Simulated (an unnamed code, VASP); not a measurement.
# PbO2: VASP beside the unnamed code

```xyz
6
Lattice="-1.8401 1.8401 4.6831 1.8401 -1.8401 4.6831 1.8401 1.8401 -4.6831" Properties=species:S:1:pos:R:3 pbc="T T T"
Pb    0.0000    0.0000    0.0000
Pb    0.0000    1.8401    2.3416
O     0.0000    1.8401    4.2721
O     0.0000    0.0000    1.9306
O     0.0000    1.8401    0.4110
O     0.0000    0.0000    7.4356
```

Alike in both runs: task single point; functional r2SCAN; k mesh 8 × 8 × 8; occupations gaussian, width 0.1 eV; no spin polarisation.

|  | VASP | unnamed code |
| --- | --- | --- |
| version | VASP 6.6.1 | unnamed code |
| potentials or method | VASP PAW PBE potentials, release 64 (Pb_d, O) | scalar-relativistic, plane waves, PAW |
| plane-wave cutoff (eV) | 520 | 500 |
| valence electrons in the cell | 52 | 52 |

The unnamed code gave:

| Property | Result |
| --- | --- |
| gap on the k mesh at the Fermi level (eV) | 2.57 |
| least direct gap on the mesh (eV) | 4.35 |
| rms of the force components (eV/Å) | 1.459 |

What did VASP give for the same quantities?

gap on the k mesh at the Fermi level (eV): 2.58; least direct gap on the mesh (eV): 4.38; rms of the force components (eV/Å): 1.504.

VASP's potentials were made for PBE, not for r2SCAN. Atom by atom the forces differ by 0.045 eV/Å (rms over components). The functional is the same, so the differences come from potentials, cutoffs and numerics.

Spin-orbit coupling is off throughout.

How long it took:

- unnamed code: 4.4 s of wall time on 2 threads of an Intel Xeon 6975P-C (Granite Rapids), started by `dft run input.yaml --threads 2 --pin off --max-ram 5120MiB --backend cpu --events-out ev --progress --plain --runs-dir out`.

Each run was timed once on a shared host, so it is rough. A time includes anything else that the run computed. The unnamed code was a development build.
